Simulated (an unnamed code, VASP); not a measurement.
## Mn in VASP and in the unnamed code

INCAR

```
  ALGO = Normal
  EDIFF = 1E-6
  ENCUT = 520
  GGA = CA
  ISIF = 2
  ISMEAR = -1
  LASPH = T
  LCHARG = F
  LREAL = F
  LWAVE = F
  NBANDS = 12
  NELM = 100
  PREC = Accurate
  SIGMA = 0.1
```

The input KPOINTS:

```
k-points
0
Gamma
  16 16 16
```

POSCAR

```
Mn
1.0
    2.3156285076      0.0000000000      0.0000000000
    0.0000000000      2.3156285076      0.0000000000
    0.0000000000      0.0000000000      2.3156285076
Mn
1
Direct
    0.0000000000      0.0000000000      0.0000000000
```

Input for the unnamed code:

```yaml
crystal:
  lattice:
    - [2.3156285076, 0.0, 0.0]
    - [0.0, 2.3156285076, 0.0]
    - [0.0, 0.0, 2.3156285076]
  atoms:
    - { symbol: Mn, position: [0.0, 0.0, 0.0] }
hamiltonian:
  xc: lda
  pseudopotentials:
    kind: paw
    paw:
      Mn: "pseudopotentials/Mn.paw"
basis:
  ecutwfc: 420
  fft_grid_basis: typed
kpoints:
  mp_grid: { grid: [16, 16, 16], shift: [0, 0, 0] }
magnetization:
  spin_polarized: false
scf:
  occupations: { method: fermi_dirac, width: 0.1 }
  lower_state_search: "off"
output:
  stress: true
```

Alike in both runs: task single point; functional LDA; k mesh 16 × 16 × 16; occupations fermi-dirac, width 0.1 eV; no spin polarisation.

|  | VASP | unnamed code |
| --- | --- | --- |
| version | VASP 6.6.1 | unnamed code |
| potentials or method | VASP PAW LDA potentials, release 64 (Mn_pv), cutoff 520 eV | plane waves (420 eV) with PAW, scalar-relativistic |
| valence electrons in the cell | 13 | 15 |

The unnamed code gave:

| Property | Result |
| --- | --- |
| pressure (GPa) | -22.4 |

**Question.** What did VASP give for the same quantities?

**Answer.** Pressure (GPa): -22.0.

LDA's correlation is that of Perdew and Zunger in VASP and of Perdew and Wang (1992) in the unnamed code. VASP's potentials hold 13 valence electrons a cell and the unnamed code's 15, so a difference there can come from the potentials and not from the codes.

Run times:

|  | VASP | unnamed code |
| --- | --- | --- |
| wall time | not given | 0.75 s |
| run on | 1 core | 2 threads |
| processor | AMD EPYC 9R45 (Zen 5) | Arm Neoverse V2 |
| launch command | `mpirun -np 1 vasp_std > vasp.out` | `dft run input.yaml --threads 2 --pin off --max-ram 5120MiB --backend cpu --events-out ev --progress --plain --runs-dir out` |

Each time is that of a single run on a host shared with other jobs, which can slow it. A time includes anything else that the run computed. The unnamed code was a development build.
